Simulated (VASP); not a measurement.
# Ge (Fd-3m) in VASP: single point with PBEsol

Aim: the single point of Ge with PBEsol.

All numbers are computed with VASP 6.6.1; they aren't measurements. Logs are shortened: lines on timing, memory, paths and dates and some standing lists are left out, and cuts for length are marked.

**Experimental background.**

From “Electronic and optical properties of SixGe1-x-ySny alloys lattice-matched to Ge”, 2021, arxiv:2109.02782, for a bulk crystal of Ge at 293 K: band gap 0.666 eV (indirect).

How close the calculation comes is told below.

## (1) The cell of the first run

It takes space group Fd-3m (No. 227, cubic). The conventional cell has a = 5.676 Å, b = 5.676 Å, c = 5.676 Å, α = 90.00°, β = 90.00°, γ = 90.00°. Ge (site symmetry -43m) has 4 Ge at 2.46 Å within 3.2 Å.

## (2) Single point, PBEsol

INCAR

```
SYSTEM = Ge
PREC     = Accurate       ! precision mode
ENCUT    = 500            ! plane-wave cutoff, eV
EDIFF    = 1E-6           ! SCF threshold, eV
ISMEAR   = 0              ! smearing method
SIGMA    = 0.05           ! smearing width, eV
LREAL    = .False.        ! projectors in reciprocal space
LASPH    = .True.         ! aspherical terms in the spheres
NELM     = 120            ! most SCF steps
ALGO     = Normal         ! electronic algorithm
ISIF     = 2              ! what is computed and relaxed
LWAVE    = .False.        ! write WAVECAR
LCHARG   = .False.        ! write CHGCAR
GGA      = PS             ! functional
NBANDS   = 21             ! bands
GGA_COMPAT= .False.
```

KPOINTS

```
Automatic mesh
0
Gamma
  8 8 8
  0 0 0
```

POSCAR

```
Ge
1.0
    4.0135466120      0.0000000000      0.0000000000
    2.0067733060      3.4758333253      0.0000000000
    2.0067733060      1.1586111084      3.2770470861
Ge
2
Direct
    0.0000000000      0.0000000000      0.0000000000
    0.2500000000      0.2500000000      0.2500000000
```

Potentials or basis: VASP PAW PBE potentials, release 64 (Ge_d).

Run with:

```console
cat potpaw_PBE.64/Ge_d/POTCAR > POTCAR
mpirun -np 1 vasp_std > vasp.out
```

OUTCAR:

```text
SYSTEM = Ge
   PREC = Accurate
   ENCUT = 500
   EDIFF = 1E-6
   ISMEAR = 0
   LREAL = .False.
   LASPH = .True.
   NELM = 120
   ISIF = 2
   GGA = PS

 ion  position               nearest neighbor table
   1  0.000  0.000  0.000-   2 2.46   2 2.46   2 2.46   2 2.46
   2  0.250  0.250  0.250-   1 2.46   1 2.46   1 2.46   1 2.46

  LATTYP: Found a face centered cubic cell.
 ALAT       =     5.6760120519

  Lattice vectors:

 A1 = (   4.0135466120,   0.0000000000,   0.0000000000)
 A2 = (   2.0067733060,   3.4758333253,   0.0000000000)
 A3 = (   2.0067733060,   1.1586111084,   3.2770470861)

Analysis of symmetry for initial positions (statically):
=====================================================================
 Subroutine PRICEL returns:
 Original cell was already a primitive cell.

 Routine SETGRP: Setting up the symmetry group for a
 face centered cubic supercell.

 Subroutine GETGRP returns: Found 48 space group operations
 (whereof 24 operations were pure point group operations)
 out of a pool of 48 trial point group operations.

The static configuration has the point symmetry T_d .
 The point group associated with its full space group is O_h .

Analysis of symmetry for dynamics (positions and initial velocities):
=====================================================================
 Subroutine PRICEL returns:
 Original cell was already a primitive cell.

 Routine SETGRP: Setting up the symmetry group for a
 face centered cubic supercell.

 Subroutine GETGRP returns: Found 48 space group operations
 (whereof 24 operations were pure point group operations)
 out of a pool of 48 trial point group operations.

The dynamic configuration has the point symmetry T_d .
 The point group associated with its full space group is O_h .

 Subroutine INISYM returns: Found 48 space group operations
 (whereof 24 operations are pure point group operations),
 and found     1 'primitive' translations

----------------------------------------------------------------------------------------

                                     Primitive cell

  volume of cell :      45.7162

  direct lattice vectors                    reciprocal lattice vectors
     4.013546612  0.000000000  0.000000000     0.249156194 -0.143850396 -0.101717590
     2.006773306  3.475833325  0.000000000     0.000000000  0.287700792 -0.101717590
     2.006773306  1.158611108  3.277047086     0.000000000  0.000000000  0.305152771

  length of vectors
     4.013546612  4.013546612  4.013546612     0.305152771  0.305152771  0.305152771

  position of ions in fractional coordinates (direct lattice)
     0.000000000  0.000000000  0.000000000
     0.250000000  0.250000000  0.250000000

  ion indices of the primitive-cell ions
   primitive index   ion index
                 1           1
                 2           2

----------------------------------------------------------------------------------------

 KPOINTS: Automatic mesh

Automatic generation of k-mesh.
 Grid dimensions read from file:
 generate k-points for:    8    8    8

 Generating k-lattice:

  Cartesian coordinates                     Fractional coordinates (reciprocal lattice)
     0.031144524 -0.017981299 -0.012714699     0.125000000  0.000000000  0.000000000
     0.000000000  0.035962599 -0.012714699     0.000000000  0.125000000  0.000000000
     0.000000000  0.000000000  0.038144096     0.000000000  0.000000000  0.125000000

  Length of vectors
     0.038144096  0.038144096  0.038144096

  Shift w.r.t. Gamma in fractional coordinates (k-lattice)
     0.000000000  0.000000000  0.000000000

 Subroutine IBZKPT returns following result:
 ===========================================

 Found     29 irreducible k-points:

 Following reciprocal coordinates:
            Coordinates               Weight
  0.000000  0.000000  0.000000      1.000000
  0.125000 -0.000000  0.000000      8.000000
  0.250000 -0.000000  0.000000      8.000000
  0.375000  0.000000  0.000000      8.000000
  0.500000 -0.000000  0.000000      4.000000
  0.125000  0.125000  0.000000      6.000000
[... 16 lines left out ...]
  0.500000  0.250000  0.125000     48.000000
 -0.375000  0.250000  0.125000     24.000000
 [... further k-points ...]
   k-points           NKPTS =     29   k-points in BZ     NKDIM =     29   number of bands    NBANDS=     21
   number of dos      NEDOS =    301   number of ions     NIONS =      2
   total plane-waves  NPLWV =  27000
   dimension x,y,z NGX =    30 NGY =   30 NGZ =   30
   dimension x,y,z NGXF=    60 NGYF=   60 NGZF=   60
   ions per type =               2
   NGX,Y,Z   is equivalent  to a cutoff of  12.43, 12.43, 12.43 a.u.
   NGXF,Y,Z  is equivalent  to a cutoff of  24.85, 24.85, 24.85 a.u.
 SYSTEM =  Ge
   PREC   = accura    normal or accurate (medium, high low for compatibility)
   ISTART =      0    job   : 0-new  1-cont  2-samecut
   ICHARG =      2    charge: 1-file 2-atom 10-const
   ISPIN  =      1    spin polarized calculation?
   LNONCOLLINEAR =      F non collinear calculations
   LSORBIT =      F    spin-orbit coupling
   LASPH  =      T    aspherical Exc in radial PAW
   ENCUT  =  500.0 eV  36.75 Ry    6.06 a.u.   7.32  7.32  7.32*2*pi/ulx,y,z
   NELM   =    120;   NELMIN=  2; NELMDL= -5     # of ELM steps
   EDIFF  = 0.1E-05   stopping-criterion for ELM
   LREAL  =      F    real-space projection
   EDIFFG = 0.1E-04   stopping-criterion for IOM
   NSW    =      0    number of steps for IOM
   IBRION =     -1    ionic relax: 0-MD 1-quasi-New 2-CG
   NFREE  =      0    steps in history (QN), initial steepest desc. (CG)
   ISIF   =      2    stress and relaxation
   ISYM   =      2    0-nonsym 1-usesym 2-fastsym
   POTIM  = 0.5000    time-step for ionic-motion
   TEBEG  =    0.0;   TEEND  =   0.0 temperature during run
   PSTRESS=    0.0 pullay stress
   NELECT =      28.0000    total number of electrons
   NUPDOWN=      -1.0000    fix difference up-down
   EMIN   =  10.00;   EMAX   =-10.00  energy-range for DOS
   EFERMI =   0.00;   METHOD = LEGACY
   ISMEAR =     0;   SIGMA  =   0.05  broadening in eV -4-tet -1-fermi 0-gaus
   EFERMI_NEDOS =   21; number of points for ismear=-14 and -15
   IALGO  =     38    algorithm
   IMIX   =      4    mixing-type and parameters
     AMIX     =   0.40;   BMIX     =  1.00
     AMIX_MAG =   1.60;   BMIX_MAG =  1.00
  volume/ion in A,a.u.               =      22.86       154.25
  Fermi-wavevector in a.u.,A,eV,Ry     =   1.390286  2.627260 26.298641  1.932896
  Thomas-Fermi vector in A             =   2.514236
   LORBIT       =      0    0 simple, 1 ext, 2 COOP (PROOUT), +10 PAW based schemes
   GGA     = PS    functional components
   LHFCALC =     F    Hartree Fock is set to
   AEXX    =    0.0000 exact exchange contribution
   IVDW    =     0    specifies the selected vdW correction
   LEPSILON=     F    determine dielectric tensor
   LRPA    =     F    only Hartree local field effects (RPA)
 non-spin polarized calculation
 Gauss-broadening in eV      SIGMA  =   0.05
  energy-cutoff  :      500.00
  volume of cell :       45.72
 maximum number of plane-waves:      1211
 NGX is ok and might be reduce to    30

 number of electron      28.0000014 magnetization

 Free energy of the ion-electron system (eV)
  ---------------------------------------------------
  ext. energy  EPLUGINS =         0.00000000
  ---------------------------------------------------
  free energy    TOTEN  =        -9.86293310 eV

  energy without entropy =       -9.86276109  energy(sigma->0) =       -9.86284709

 E-fermi :   4.7846     XC(G=0): -10.0815

 val. band max:        4.7709888950   @ k =   0.0000   0.0000   0.0000
 cond. band min:       4.8637425635   @ k =   0.5000  -0.0000   0.0000
 fundamental gap:      0.0927536685
 Fermi energy:         4.7846334963

 k-point     1 :       0.0000    0.0000    0.0000
  band No.  band energies     occupation
      1     -19.9771      2.00000
      2     -19.9771      2.00000
      3     -19.9771      2.00000
      4     -19.9412      2.00000
      5     -19.9412      2.00000
      6     -19.7343      2.00000
[... 13 lines left out ...]
     20      14.2237      0.00000
     21      14.2237      0.00000

 k-point     2 :       0.1250   -0.0000    0.0000
  band No.  band energies     occupation
      1     -19.9850      2.00000
      2     -19.9850      2.00000
      3     -19.9746      2.00000
      4     -19.9302      2.00000
      5     -19.9302      2.00000
      6     -19.7462      2.00000
[... 13 lines left out ...]
     20      13.2925      0.00000
     21      13.2925      0.00000

 k-point     3 :       0.2500   -0.0000    0.0000
  band No.  band energies     occupation
      1     -19.9949      2.00000
      2     -19.9949      2.00000
      3     -19.9685      2.00000
      4     -19.9133      2.00000
      5     -19.9133      2.00000
      6     -19.7598      2.00000
[... 13 lines left out ...]
     20      13.0366      0.00000
     21      13.0366      0.00000

 k-point     4 :       0.3750    0.0000    0.0000
  band No.  band energies     occupation
      1     -19.9998      2.00000
      2     -19.9998      2.00000
      3     -19.9623      2.00000
      4     -19.9030      2.00000
      5     -19.9030      2.00000
      6     -19.7669      2.00000
[... 13 lines left out ...]
     20      14.2021      0.00000
     21      14.2021      0.00000

 k-point     5 :       0.5000   -0.0000    0.0000
  band No.  band energies     occupation
      1     -20.0011      2.00000
      2     -20.0011      2.00000
      3     -19.9597      2.00000
      4     -19.9002      2.00000
      5     -19.9002      2.00000
      6     -19.7685      2.00000
[... 13 lines left out ...]
     20      15.6762      0.00000
     21      15.8838      0.00000
[... 382 lines left out ...]
     20      16.1862      0.00000
     21      17.5053      0.00000

 k-point    22 :       0.3750    0.2500    0.1250
  band No.  band energies     occupation
      1     -20.0051      2.00000
      2     -20.0027      2.00000
      3     -19.9605      2.00000
      4     -19.9058      2.00000
      5     -19.8778      2.00000
      6     -19.8096      2.00000
[... 13 lines left out ...]
     20      14.7185      0.00000
     21      15.0565      0.00000

 k-point    23 :       0.5000    0.2500    0.1250
  band No.  band energies     occupation
      1     -20.0168      2.00000
      2     -20.0090      2.00000
      3     -19.9391      2.00000
      4     -19.8911      2.00000
      5     -19.8654      2.00000
      6     -19.8181      2.00000
[... 13 lines left out ...]
     20      14.2948      0.00000
     21      16.1376      0.00000

 k-point    24 :      -0.3750    0.2500    0.1250
  band No.  band energies     occupation
      1     -20.0220      2.00000
      2     -20.0104      2.00000
      3     -19.9294      2.00000
      4     -19.8803      2.00000
      5     -19.8668      2.00000
      6     -19.8131      2.00000
[... 13 lines left out ...]
     20      15.5741      0.00000
     21      16.1118      0.00000

 [... further k-points ...]

------------------------ aborting loop because EDIFF is reached ----------------------------------------

  FORCE on cell =-STRESS in cart. coord.  units (eV):
  Direction    XX          YY          ZZ          XY          YZ          ZX
  --------------------------------------------------------------------------------------
  -------------------------------------------------------------------------------------
  Total       -0.1381234     -0.1381234     -0.1381234     -0.0000000      0.0000000     -0.0000000
  in kB       -4.8406983     -4.8406983     -4.8406983     -0.0000000      0.0000000     -0.0000000
  external PRESSURE =      -4.8406983 kB  Pullay stress =       0.0000000 kB

 VOLUME and BASIS-vectors are now :
 -----------------------------------------------------------------------------
  energy-cutoff  :      500.00
  volume of cell :       45.72
      direct lattice vectors                 reciprocal lattice vectors
     4.013546612  0.000000000  0.000000000     0.249156194 -0.143850396 -0.101717590
     2.006773306  3.475833325  0.000000000     0.000000000  0.287700792 -0.101717590
     2.006773306  1.158611108  3.277047086     0.000000000  0.000000000  0.305152771

 POSITION                                       TOTAL-FORCE (eV/Angst)
 -----------------------------------------------------------------------------------
      0.00000      0.00000      0.00000        -0.000000     -0.000000     -0.000000
      2.00677      1.15861      0.81926         0.000000      0.000000      0.000000
 -----------------------------------------------------------------------------------
    total drift:                                0.000000      0.000000      0.000000

  FREE ENERGIE OF THE ION-ELECTRON SYSTEM (eV)
  ---------------------------------------------------
  free  energy   TOTEN  =        -9.8629330979 eV

  energy  without entropy=       -9.8627610915  energy(sigma->0) =       -9.86284709
```

It took 18 s on 1 thread of Intel Xeon 8481C, shared host; peak memory 0.17 GiB.

What came out:

| Item | Value |
| --- | --- |
| Free energy | -9.8629 eV |
| Pressure | -0.5 GPa |
| Band gap on the k mesh | zero (filled and empty bands touch) |

Caveat: semilocal functionals underestimate gaps, and a narrow one can read as zero; the PAW data sets were made with another functional, which shifts forces and pressure a little.

## (3) Against experiment

Step 2. A measured gap of Ge is 0.666 eV (indirect; 293 K; “Electronic and optical properties of SixGe1-x-ySny alloys lattice-matched to Ge”, 2021, arxiv:2109.02782); the calculated 0.00 eV misses it by -0.67 eV. 3 values of this kind are on record (0.666 to 0.807 eV); this one was drawn at random among those near their median. Spin-orbit coupling on Ge is left out. The value is that of PBEsol on a finite k mesh, which can miss the band edges, without temperature or zero-point motion. Semilocal functionals fall short of measured gaps as a rule.

The gap in the log of VASP goes by the Fermi energy; the results here count the filled bands.